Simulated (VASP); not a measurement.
# Cl (P6/mmm) in VASP: single point with PBE

Aim: the single point of Cl with PBE.

All numbers are computed with VASP 6.6.1; they aren't measurements. Logs are shortened: lines on timing, memory, paths and dates and some standing lists are left out, and cuts for length are marked.

**1. The cell of the first run**

Symmetry: P6/mmm, No. 191, hexagonal system. The conventional cell has a = 3.128 Å, b = 3.128 Å, c = 2.268 Å, α = 90.00°, β = 90.00°, γ = 120.00°. Within 3.0 Å of Cl (site symmetry 6/mmm) lie 2 Cl at 2.27 Å.

**2. Single point, PBE**

Contents of INCAR:

```
SYSTEM = Cl
PREC     = Accurate       ! precision mode
ENCUT    = 500            ! plane-wave cutoff, eV
EDIFF    = 1E-6           ! SCF threshold, eV
ISMEAR   = -1             ! smearing method
SIGMA    = 0.05           ! smearing width, eV
LREAL    = .FALSE.        ! projectors in reciprocal space
LASPH    = .TRUE.         ! aspherical terms in the spheres
NELM     = 120            ! most SCF steps
ALGO     = Normal         ! electronic algorithm
ISIF     = 2              ! what is computed and relaxed
LWAVE    = .FALSE.        ! write WAVECAR
LCHARG   = .FALSE.        ! write CHGCAR
GGA      = PE             ! functional
NBANDS   = 10             ! bands
GGA_COMPAT= .FALSE.
```

Contents of KPOINTS:

```
Automatic mesh
0
G
  16 16 14
  0 0 0
```

Contents of POSCAR:

```
Cl
1.0
    3.1283678643      0.0000000000      0.0000000000
   -1.5641839322      2.7092460428      0.0000000000
    0.0000000000      0.0000000000      2.2676293833
Cl
1
Direct
    0.0000000000      0.0000000000      0.0000000000
```

Potentials or basis: VASP PAW PBE potentials, release 64 (Cl).

Launch:

```sh
cat potpaw_PBE.64/Cl/POTCAR > POTCAR
mpirun -np 1 vasp_std > vasp.out
```

OUTCAR:

```text
SYSTEM = Cl
   PREC = Accurate
   ENCUT = 500
   EDIFF = 1E-6
   ISMEAR = -1
   LREAL = .FALSE.
   LASPH = .TRUE.
   NELM = 120
   ISIF = 2
   GGA = PE

 ion  position               nearest neighbor table
   1  0.000  0.000  0.000-

  LATTYP: Found a hexagonal cell.
 ALAT       =     3.1283678643
 C/A-ratio  =     0.7248602088

  Lattice vectors:

 A1 = (   3.1283678643,   0.0000000000,   0.0000000000)
 A2 = (  -1.5641839322,   2.7092460428,   0.0000000000)
 A3 = (   0.0000000000,   0.0000000000,   2.2676293833)

Analysis of symmetry for initial positions (statically):
=====================================================================
 Subroutine PRICEL returns:
 Original cell was already a primitive cell.

 Routine SETGRP: Setting up the symmetry group for a
 hexagonal supercell.

 Subroutine GETGRP returns: Found 24 space group operations
 (whereof 24 operations were pure point group operations)
 out of a pool of 24 trial point group operations.

The static configuration has the point symmetry D_6h.

Analysis of symmetry for dynamics (positions and initial velocities):
=====================================================================
 Subroutine PRICEL returns:
 Original cell was already a primitive cell.

 Routine SETGRP: Setting up the symmetry group for a
 hexagonal supercell.

 Subroutine GETGRP returns: Found 24 space group operations
 (whereof 24 operations were pure point group operations)
 out of a pool of 24 trial point group operations.

The dynamic configuration has the point symmetry D_6h.

 Subroutine INISYM returns: Found 24 space group operations
 (whereof 24 operations are pure point group operations),
 and found     1 'primitive' translations

----------------------------------------------------------------------------------------

                                     Primitive cell

  volume of cell :      19.2193

  direct lattice vectors                    reciprocal lattice vectors
     3.128367864  0.000000000  0.000000000     0.319655502  0.184553190  0.000000000
    -1.564183932  2.709246043  0.000000000     0.000000000  0.369106380  0.000000000
     0.000000000  0.000000000  2.267629383     0.000000000  0.000000000  0.440989170

  length of vectors
     3.128367864  3.128367864  2.267629383     0.369106380  0.369106380  0.440989170

[... 80 lines left out ...]
   EDIFFG = 0.1E-04   stopping-criterion for IOM
   NSW    =      0    number of steps for IOM
   IBRION =     -1    ionic relax: 0-MD 1-quasi-New 2-CG
   NFREE  =      0    steps in history (QN), initial steepest desc. (CG)
   ISIF   =      2    stress and relaxation
   ISYM   =      2    0-nonsym 1-usesym 2-fastsym
   POTIM  = 0.5000    time-step for ionic-motion
   TEBEG  =    0.0;   TEEND  =   0.0 temperature during run
   PSTRESS=    0.0 pullay stress
   NELECT =       7.0000    total number of electrons
   NUPDOWN=      -1.0000    fix difference up-down
   EMIN   =  10.00;   EMAX   =-10.00  energy-range for DOS
   EFERMI =   0.00;   METHOD = LEGACY
   ISMEAR =    -1;   SIGMA  =   0.05  broadening in eV -4-tet -1-fermi 0-gaus
   EFERMI_NEDOS =   21; number of points for ismear=-14 and -15
   IALGO  =     38    algorithm
   IMIX   =      4    mixing-type and parameters
     AMIX     =   0.40;   BMIX     =  1.00
     AMIX_MAG =   1.60;   BMIX_MAG =  1.00
  volume/ion in A,a.u.               =      19.22       129.70
  Fermi-wavevector in a.u.,A,eV,Ry     =   1.169126  2.209328 18.597206  1.366856
  Thomas-Fermi vector in A             =   2.305603
   LORBIT       =      0    0 simple, 1 ext, 2 COOP (PROOUT), +10 PAW based schemes
   GGA     = PE    functional components
   LHFCALC =     F    Hartree Fock is set to
   AEXX    =    0.0000 exact exchange contribution
   IVDW    =     0    specifies the selected vdW correction
   LEPSILON=     F    determine dielectric tensor
   LRPA    =     F    only Hartree local field effects (RPA)
 non-spin polarized calculation
  energy-cutoff  :      500.00
  volume of cell :       19.22
 maximum number of plane-waves:       500
 NGX is ok and might be reduce to    24

 number of electron       7.0000001 magnetization

 Free energy of the ion-electron system (eV)
  ---------------------------------------------------
  ext. energy  EPLUGINS =         0.00000000
  ---------------------------------------------------
  free energy    TOTEN  =        -1.44442089 eV

  energy without entropy =       -1.43999978  energy(sigma->0) =       -1.44221033

 E-fermi :   3.4133     XC(G=0):  -9.8058

 val. band max:        3.4045951598   @ k =   0.4375   0.0000   0.4286
 cond. band min:       3.4201601693   @ k =   0.1250   0.0625   0.5000
 fundamental gap:      0.0155650094
 Fermi energy:         3.4133368460

 k-point     1 :       0.0000    0.0000    0.0000
  band No.  band energies     occupation
      1     -14.0308      2.00000
      2       1.8722      2.00000
      3       1.8722      2.00000
      4       7.7349      0.00000
      5      10.3084      0.00000
      6      15.4131      0.00000
      7      15.4131      0.00000
      8      17.5030      0.00000
      9      21.6464      0.00000
     10      28.3029      0.00000
[... 287 lines left out ...]
 k-point    24 :       0.2500    0.1875    0.0000
  band No.  band energies     occupation
      1     -13.1545      2.00000
      2      -1.5666      2.00000
      3       0.2538      2.00000
      4       8.0531      0.00000
      5      13.1249      0.00000
      6      14.9275      0.00000
      7      18.1762      0.00000
      8      22.1013      0.00000
      9      25.6861      0.00000
     10      27.1764      0.00000

 [... further k-points ...]

------------------------ aborting loop because EDIFF is reached ----------------------------------------

  FORCE on cell =-STRESS in cart. coord.  units (eV):
  Direction    XX          YY          ZZ          XY          YZ          ZX
  --------------------------------------------------------------------------------------
  -------------------------------------------------------------------------------------
  Total        1.2989863      1.2989863      1.2632662     -0.0000000      0.0000000      0.0000000
  in kB      108.2871226    108.2871226    105.3093954     -0.0000000      0.0000000      0.0000000
  external PRESSURE =     107.2945469 kB  Pullay stress =       0.0000000 kB

 VOLUME and BASIS-vectors are now :
 -----------------------------------------------------------------------------
  energy-cutoff  :      500.00
  volume of cell :       19.22
      direct lattice vectors                 reciprocal lattice vectors
     3.128367864  0.000000000  0.000000000     0.319655502  0.184553190  0.000000000
    -1.564183932  2.709246043  0.000000000     0.000000000  0.369106380  0.000000000
     0.000000000  0.000000000  2.267629383     0.000000000  0.000000000  0.440989170

 POSITION                                       TOTAL-FORCE (eV/Angst)
 -----------------------------------------------------------------------------------
      0.00000      0.00000      0.00000         0.000000      0.000000      0.000000
 -----------------------------------------------------------------------------------
    total drift:                               -0.000000      0.000000      0.000000

  FREE ENERGIE OF THE ION-ELECTRON SYSTEM (eV)
  ---------------------------------------------------
  free  energy   TOTEN  =        -1.4444208893 eV

  energy  without entropy=       -1.4399997787  energy(sigma->0) =       -1.44221033
```

OSZICAR:

```text
N       E                     dE             d eps       ncg     rms          rms(c)
DAV:   1     0.176786685756E+02    0.17679E+02   -0.30427E+03  4916   0.525E+02
DAV:   2    -0.893026340595E+00   -0.18572E+02   -0.17856E+02  6364   0.101E+02
DAV:   3    -0.148417044667E+01   -0.59114E+00   -0.57122E+00  5822   0.155E+01
DAV:   4    -0.148645243491E+01   -0.22820E-02   -0.22817E-02  6200   0.112E+00
DAV:   5    -0.148645932136E+01   -0.68864E-05   -0.68861E-05  5868   0.582E-02    0.976E+00
DAV:   6    -0.145481600056E+01    0.31643E-01   -0.22476E-02  5460   0.901E-01    0.603E+00
DAV:   7    -0.144477234733E+01    0.10044E-01   -0.40618E-02  5460   0.125E+00    0.179E-01
DAV:   8    -0.144440192053E+01    0.37043E-03   -0.23721E-03  5318   0.340E-01    0.690E-02
DAV:   9    -0.144441358055E+01   -0.11660E-04   -0.76974E-05  5958   0.619E-02    0.153E-02
DAV:  10    -0.144442067030E+01   -0.70898E-05   -0.76174E-06  5318   0.194E-02    0.401E-03
DAV:  11    -0.144442088931E+01   -0.21901E-06   -0.49070E-07  5450   0.490E-03
   1 F= -.14444209E+01 E0= -.14422103E+01  d E =-.442111E-02
```

It took 30 s on 1 thread of Intel Xeon 8481C, shared host; peak memory 0.15 GiB.

Results:

* Free energy: -1.4444 eV
* Pressure: 10.7 GPa
* Band gap on the k mesh: zero (an odd number of electrons rules out a gap without spin polarisation)

Levels at points of the mesh, in eV from the Fermi level:
```csv
k point,band 1,band 2,band 3,band 4,band 5,band 6,band 7
"(0.00, 0.00, 0.00)",-17.44,-1.54,-1.54,4.32,6.90,12.00,12.00
"(0.50, 0.00, 0.00)",-16.43,-5.83,-2.50,4.68,7.28,14.40,16.33
"(0.00, 0.00, 0.50)",-13.22,-7.88,0.90,0.90,12.92,12.92,13.63
"(0.50, 0.00, 0.50)",-12.25,-7.07,-2.42,0.15,6.30,11.38,12.41
```

Caveat: the cell stands under pressure; an odd number of electrons without spin polarisation forces a metal; a magnetic or distorted state may lie lower.
